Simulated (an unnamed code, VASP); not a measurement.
## One calculation of NiI2, two programs

```
Ni I
1.0
     1.93687    1.11825    6.61534
    -1.93687    1.11825    6.61534
     0.00000   -2.23651    6.61534
Ni I
1 2
Direct
  0.00000 0.00000 0.00000
  0.25682 0.25682 0.25682
  0.74318 0.74318 0.74318
```

Alike in both runs: task single point; functional LDA; k mesh 8 × 8 × 8; occupations gaussian, width 0.05 eV; no spin polarisation; Hubbard terms Ni d U = 7.2 eV.

```csv
,VASP,unnamed code
version,VASP 6.6.1,unnamed code
potentials or method,"VASP PAW LDA potentials, release 64 (Ni, I)","scalar-relativistic, plane waves, PAW"
plane-wave cutoff (eV),520,420
valence electrons in the cell,24,52
```

```csv
,VASP,unnamed code,unnamed code less VASP
gap on the k mesh at the Fermi level (eV),none,none,-
pressure (GPa),-6.3,-5.5,+0.88
"traceless stress, the component that is largest in VASP (GPa)",0.25,0.01,-0.238
rms of the force components (eV/Å),0.308,0.244,-0.0644
```

LDA's correlation is that of Perdew and Zunger in VASP and of Perdew and Wang (1992) in the unnamed code. The programs project onto different local orbitals, so the same U acts differently, and such runs can settle in different states. Atom by atom the forces differ by 0.064 eV/Å (rms over components). A gap of «none» marks a metal or a gap that the smearing closes. VASP's potentials hold 24 valence electrons a cell and the unnamed code's 52, so a difference there can come from the potentials and not from the codes. The unnamed code's warnings: filled band counts differ across k points.

Neither program's run includes spin-orbit coupling.

How long it took:

- unnamed code: 5 s of wall time on 4 threads of an Arm Neoverse V2, started by `dft run input.yaml --threads 4 --pin off --max-ram 9216MiB --backend cpu --events-out ev --progress --plain --runs-dir out`.

Each time is that of a single run on a host shared with other jobs, which can slow it. A run may also have computed things that aren't shown. The unnamed code was a development build. These times show the scale of the cost.
